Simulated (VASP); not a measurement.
# AlN (P6_3mc) in VASP: notebook

The runs below take AlN through single point, with PBE+D3(BJ).

Everything below comes from runs of VASP 6.6.1. Logs are shortened: lines on timing, memory, paths and dates and some standing lists are left out, and cuts for length are marked.

### Step 1. The cell of the first run

Symmetry: P6_3mc, No. 186, hexagonal system. The conventional cell has a = 3.109 Å, b = 3.109 Å, c = 4.978 Å, α = 90.00°, β = 90.00°, γ = 120.00°. Within 2.5 Å of Al (site symmetry 3m) lie 4 N at 1.89 to 1.90 Å. N (site symmetry 3m) has 4 Al at 1.89 to 1.90 Å within 2.5 Å.

### Step 2. Single point, PBE+D3(BJ)

Input file INCAR:

```
SYSTEM = AlN
PREC = Accurate
ENCUT = 600
EDIFF = 1E-6
ISMEAR = 0
SIGMA = 0.02
LREAL = .False.
LASPH = .True.
NELM = 120
ALGO = Normal
ISIF = 2
LWAVE = .False.
LCHARG = .False.
GGA = PE
IVDW = 12
NBANDS = 16
GGA_COMPAT = .False.
```

Input file KPOINTS:

```
regular mesh
0
Gamma
  9 9 6
  0 0 0
```

Input file POSCAR:

```
AlN
1.0
    3.1089216036      0.0000000000      0.0000000000
   -1.5544608018      2.6924050871      0.0000000000
    0.0000000000      0.0000000000      4.9779693627
Al N
2 2
Direct
    0.3333333333      0.6666666667     -0.0024413185
    0.6666666667      0.3333333333      0.4975586815
    0.3333333333      0.6666666667      0.3794413185
    0.6666666667      0.3333333333      0.8794413185
```

Potentials or basis: VASP PAW PBE potentials, release 64 (Al, N).

Run with:

```console
$ cat potpaw_PBE.64/Al/POTCAR potpaw_PBE.64/N/POTCAR > POTCAR
$ mpirun -np 1 vasp_std > vasp.out
```

OUTCAR:

```text
SYSTEM = AlN
   PREC = Accurate
   ENCUT = 600
   EDIFF = 1E-6
   ISMEAR = 0
   LREAL = .False.
   LASPH = .True.
   NELM = 120
   ISIF = 2
   GGA = PE
   IVDW = 12
 IVDW          = 12

 ion  position               nearest neighbor table
   1  0.333  0.667  0.998-   4 1.89   4 1.89   4 1.89   3 1.90   2 3.07   2 3.07   2 3.07   2 3.07
                             2 3.07   2 3.07
   2  0.667  0.333  0.498-   3 1.89   3 1.89   3 1.89   4 1.90   1 3.07   1 3.07   1 3.07   1 3.07
                             1 3.07   1 3.07
   3  0.333  0.667  0.379-   2 1.89   2 1.89   2 1.89   1 1.90
   4  0.667  0.333  0.879-   1 1.89   1 1.89   1 1.89   2 1.90

  LATTYP: Found a hexagonal cell.
 ALAT       =     3.1089216036
 C/A-ratio  =     1.6011884497

  Lattice vectors:

 A1 = (   3.1089216036,   0.0000000000,   0.0000000000)
 A2 = (  -1.5544608018,   2.6924050871,   0.0000000000)
 A3 = (   0.0000000000,   0.0000000000,   4.9779693627)

Analysis of symmetry for initial positions (statically):
=====================================================================
 Subroutine PRICEL returns:
 Original cell was already a primitive cell.

 Routine SETGRP: Setting up the symmetry group for a
 hexagonal supercell.

 Subroutine GETGRP returns: Found 12 space group operations
 (whereof  6 operations were pure point group operations)
 out of a pool of 24 trial point group operations.

The static configuration has the point symmetry C_3v.
 The point group associated with its full space group is C_6v.

Analysis of symmetry for dynamics (positions and initial velocities):
=====================================================================
 Subroutine PRICEL returns:
 Original cell was already a primitive cell.

 Routine SETGRP: Setting up the symmetry group for a
 hexagonal supercell.

 Subroutine GETGRP returns: Found 12 space group operations
 (whereof  6 operations were pure point group operations)
 out of a pool of 24 trial point group operations.

The dynamic configuration has the point symmetry C_3v.
 The point group associated with its full space group is C_6v.

 Subroutine INISYM returns: Found 12 space group operations
 (whereof  6 operations are pure point group operations),
 and found     1 'primitive' translations

----------------------------------------------------------------------------------------

                                     Primitive cell

  volume of cell :      41.6680

  direct lattice vectors                    reciprocal lattice vectors
     3.108921604  0.000000000  0.000000000     0.321654943  0.185707568  0.000000000
    -1.554460802  2.692405087  0.000000000     0.000000000  0.371415135  0.000000000
     0.000000000  0.000000000  4.977969363     0.000000000  0.000000000  0.200885125

  length of vectors
     3.108921604  3.108921604  4.977969363     0.371415135  0.371415135  0.200885125

  position of ions in fractional coordinates (direct lattice)
     0.333333333  0.666666667  0.997558682
     0.666666667  0.333333333  0.497558682
     0.333333333  0.666666667  0.379441318
     0.666666667  0.333333333  0.879441318

  ion indices of the primitive-cell ions
   primitive index   ion index
                 1           1
                 2           2
                 3           3
                 4           4

----------------------------------------------------------------------------------------

 KPOINTS: regular mesh

Automatic generation of k-mesh.
 Grid dimensions read from file:
 generate k-points for:    9    9    6

 Generating k-lattice:

  Cartesian coordinates                     Fractional coordinates (reciprocal lattice)
     0.035739438  0.020634174  0.000000000     0.111111111  0.000000000  0.000000000
     0.000000000  0.041268348  0.000000000     0.000000000  0.111111111  0.000000000
     0.000000000  0.000000000  0.033480854     0.000000000  0.000000000  0.166666667

  Length of vectors
     0.041268348  0.041268348  0.033480854

  Shift w.r.t. Gamma in fractional coordinates (k-lattice)
     0.000000000  0.000000000  0.000000000

 Subroutine IBZKPT returns following result:
 ===========================================

 Found     48 irreducible k-points:

 Following reciprocal coordinates:
            Coordinates               Weight
  0.000000  0.000000  0.000000      1.000000
  0.111111  0.000000  0.000000      6.000000
  0.222222  0.000000  0.000000      6.000000
  0.333333  0.000000  0.000000      6.000000
  0.444444  0.000000  0.000000      6.000000
  0.111111  0.111111  0.000000      6.000000
[... 16 lines left out ...]
  0.333333  0.222222  0.166667     24.000000
  0.333333  0.333333  0.166667      4.000000
 [... further k-points ...]
   k-points           NKPTS =     48   k-points in BZ     NKDIM =     48   number of bands    NBANDS=     16
   number of dos      NEDOS =    301   number of ions     NIONS =      4
   total plane-waves  NPLWV =  31360
   dimension x,y,z NGX =    28 NGY =   28 NGZ =   40
   dimension x,y,z NGXF=    56 NGYF=   56 NGZF=   80
   ions per type =               2   2
   NGX,Y,Z   is equivalent  to a cutoff of  14.97, 14.97, 13.36 a.u.
   NGXF,Y,Z  is equivalent  to a cutoff of  29.95, 29.95, 26.72 a.u.
 SYSTEM =  AlN
   PREC   = accura    normal or accurate (medium, high low for compatibility)
   ISTART =      0    job   : 0-new  1-cont  2-samecut
   ICHARG =      2    charge: 1-file 2-atom 10-const
   ISPIN  =      1    spin polarized calculation?
   LNONCOLLINEAR =      F non collinear calculations
   LSORBIT =      F    spin-orbit coupling
   LASPH  =      T    aspherical Exc in radial PAW
   ENCUT  =  600.0 eV  44.10 Ry    6.64 a.u.   6.21  6.21  9.94*2*pi/ulx,y,z
   NELM   =    120;   NELMIN=  2; NELMDL= -5     # of ELM steps
   EDIFF  = 0.1E-05   stopping-criterion for ELM
   LREAL  =      F    real-space projection
   EDIFFG = 0.1E-04   stopping-criterion for IOM
   NSW    =      0    number of steps for IOM
   IBRION =     -1    ionic relax: 0-MD 1-quasi-New 2-CG
   NFREE  =      0    steps in history (QN), initial steepest desc. (CG)
   ISIF   =      2    stress and relaxation
   ISYM   =      2    0-nonsym 1-usesym 2-fastsym
   POTIM  = 0.5000    time-step for ionic-motion
   TEBEG  =    0.0;   TEEND  =   0.0 temperature during run
   PSTRESS=    0.0 pullay stress
   NELECT =      16.0000    total number of electrons
   NUPDOWN=      -1.0000    fix difference up-down
   EMIN   =  10.00;   EMAX   =-10.00  energy-range for DOS
   EFERMI =   0.00;   METHOD = LEGACY
   ISMEAR =     0;   SIGMA  =   0.02  broadening in eV -4-tet -1-fermi 0-gaus
   EFERMI_NEDOS =   21; number of points for ismear=-14 and -15
   IALGO  =     38    algorithm
   IMIX   =      4    mixing-type and parameters
     AMIX     =   0.40;   BMIX     =  1.00
     AMIX_MAG =   1.60;   BMIX_MAG =  1.00
  volume/ion in A,a.u.               =      10.42        70.30
  Fermi-wavevector in a.u.,A,eV,Ry     =   1.189910  2.248603 19.264288  1.415885
  Thomas-Fermi vector in A             =   2.326006
   LORBIT       =      0    0 simple, 1 ext, 2 COOP (PROOUT), +10 PAW based schemes
   GGA     = PE    functional components
   LHFCALC =     F    Hartree Fock is set to
   AEXX    =    0.0000 exact exchange contribution
   IVDW    =    12    specifies the selected vdW correction
   LEPSILON=     F    determine dielectric tensor
   LRPA    =     F    only Hartree local field effects (RPA)
 non-spin polarized calculation
 Gauss-broadening in eV      SIGMA  =   0.02
  energy-cutoff  :      600.00
  volume of cell :       41.67
 maximum number of plane-waves:      1412
 NGX is ok and might be reduce to    28

 number of electron      16.0000000 magnetization

 Free energy of the ion-electron system (eV)
  ---------------------------------------------------
  ext. energy  EPLUGINS =         0.00000000
  ---------------------------------------------------
  free energy    TOTEN  =       -29.77236908 eV

  energy without entropy =      -29.77236908  energy(sigma->0) =      -29.77236908

 E-fermi :   6.3536     XC(G=0): -10.9210

 val. band max:        6.1803756260   @ k =   0.0000   0.0000   0.0000
 cond. band min:      10.4061203556   @ k =   0.0000   0.0000   0.0000
 fundamental gap:      4.2257447296
 Fermi energy:         6.3535558153

 k-point     1 :       0.0000    0.0000    0.0000
  band No.  band energies     occupation
      1      -9.0267      2.00000
      2      -6.8728      2.00000
      3       0.1733      2.00000
      4       5.3089      2.00000
      5       5.3089      2.00000
      6       5.9599      2.00000
[... 8 lines left out ...]
     15      19.3366      0.00000
     16      19.3366      0.00000

 k-point     2 :       0.1111    0.0000    0.0000
  band No.  band energies     occupation
      1      -8.8696      2.00000
      2      -6.7847      2.00000
      3       0.3603      2.00000
      4       4.6052      2.00000
      5       5.1114      2.00000
      6       5.2831      2.00000
[... 8 lines left out ...]
     15      19.1907      0.00000
     16      19.3538      0.00000

 k-point     3 :       0.2222    0.0000    0.0000
  band No.  band energies     occupation
      1      -8.4238      2.00000
      2      -6.5640      2.00000
      3       0.9034      2.00000
      4       3.1043      2.00000
      5       4.0279      2.00000
      6       4.7053      2.00000
[... 8 lines left out ...]
     15      18.3660      0.00000
     16      19.1291      0.00000
[... 362 lines left out ...]
 k-point    23 :       0.3333    0.2222    0.1667
  band No.  band energies     occupation
      1      -6.8519      2.00000
      2      -6.3556      2.00000
      3       1.1691      2.00000
      4       1.8524      2.00000
      5       2.6673      2.00000
      6       3.6854      2.00000
[... 8 lines left out ...]
     15      18.9670      0.00000
     16      21.0185      0.00000

 k-point    24 :       0.3333    0.3333    0.1667
  band No.  band energies     occupation
      1      -6.5093      2.00000
      2      -6.5093      2.00000
      3       1.4625      2.00000
      4       1.9970      2.00000
      5       1.9970      2.00000
      6       3.4772      2.00000
[... 8 lines left out ...]
     15      19.2552      0.00000
     16      21.2937      0.00000

 [... further k-points ...]

------------------------ aborting loop because EDIFF is reached ----------------------------------------

 Edisp (eV)   -1.07688

 E8    (eV) :    -0.4206

  FORCE on cell =-STRESS in cart. coord.  units (eV):
  Direction    XX          YY          ZZ          XY          YZ          ZX
  --------------------------------------------------------------------------------------
  -------------------------------------------------------------------------------------
  Total      -0.07997    -0.07997    -0.06688     0.00000     0.00000     0.00000
  in kB      -3.07503    -3.07503    -2.57159     0.00000     0.00000     0.00000
  external pressure =       -2.91 kB  Pullay stress =        0.00 kB

 VOLUME and BASIS-vectors are now :
 -----------------------------------------------------------------------------
  energy-cutoff  :      600.00
  volume of cell :       41.67
      direct lattice vectors                 reciprocal lattice vectors
     3.108921604  0.000000000  0.000000000     0.321654943  0.185707568  0.000000000
    -1.554460802  2.692405087  0.000000000     0.000000000  0.371415135  0.000000000
     0.000000000  0.000000000  4.977969363     0.000000000  0.000000000  0.200885125

 POSITION                                       TOTAL-FORCE (eV/Angst)
 -----------------------------------------------------------------------------------
     -0.00000      1.79494      4.96582        -0.000000      0.000000      0.000798
      1.55446      0.89747      2.47683         0.000000     -0.000000      0.000798
     -0.00000      1.79494      1.88885         0.000000      0.000000     -0.000798
      1.55446      0.89747      4.37783        -0.000000     -0.000000     -0.000798
 -----------------------------------------------------------------------------------
    total drift:                               -0.000000      0.000000      0.000388

  FREE ENERGIE OF THE ION-ELECTRON SYSTEM (eV)
  ---------------------------------------------------
  free  energy   TOTEN  =       -30.8492539255 eV

  energy  without entropy=      -30.8492539255  energy(sigma->0) =      -30.84925393
```

It took 34 s on 1 thread of Intel Xeon 8481C, shared host; peak memory 0.2 GiB.

What came out:

```yaml
Free_energy: -30.8493 eV
Pressure: -0.3 GPa
Band_gap_on_the_k_mesh: 4.23 eV
Dispersion_energy_per_atom: -0.269 eV
```

Levels at points of the mesh, in eV from the valence-band top:
| k point | band 5 | band 6 | band 7 | band 8 | band 9 | band 10 | band 11 | band 12 |
| --- | --- | --- | --- | --- | --- | --- | --- | --- |
| (0.00, 0.00, 0.00) | -0.87 | -0.22 | -0.22 | 0.00 | 4.23 | 6.68 | 10.63 | 11.16 |
| (0.00, 0.00, 0.50) | -0.56 | -0.56 | -0.56 | -0.56 | 6.49 | 6.49 | 10.34 | 10.34 |

### Step 3. Single point, PBE+D3(BJ)

Input file INCAR:

```
PREC = Accurate
ENCUT = 600
EDIFF = 1E-6
ISMEAR = 0
SIGMA = 0.02
LREAL = False
LASPH = True
NELM = 120
ALGO = Normal
ISIF = 2
LWAVE = False
LCHARG = False
GGA = PE
IVDW = 12
NBANDS = 16
GGA_COMPAT = False
```

Input file KPOINTS:

```
regular mesh
0
Gamma
  9 9 6
```

POSCAR is that of step 2.

Potentials or basis: VASP PAW PBE potentials, release 64 (Al, N).

Run with:

```console
$ cat potpaw_PBE.64/Al/POTCAR potpaw_PBE.64/N/POTCAR > POTCAR
$ mpirun -np 1 vasp_std > vasp.out
```

Run time: 32 s. Hardware: 1 thread of Intel Xeon 8481C, shared host; peak memory 0.2 GiB.

The run converged. Its results:

```yaml
Free_energy: -30.8493 eV
Pressure: -0.3 GPa
Band_gap_on_the_k_mesh: 4.23 eV
Dispersion_energy_per_atom: -0.269 eV
```

Levels at points of the mesh, in eV from the valence-band top:
```csv
k point,band 4,band 5,band 6,band 7,band 8,band 9,band 10,band 11,band 12,band 13
"(0.00, 0.00, 0.00)",-0.87,-0.87,-0.22,-0.22,0.00,4.23,6.68,10.63,11.16,11.16
"(0.00, 0.00, 0.50)",-3.34,-0.56,-0.56,-0.56,-0.56,6.49,6.49,10.34,10.34,11.48
```
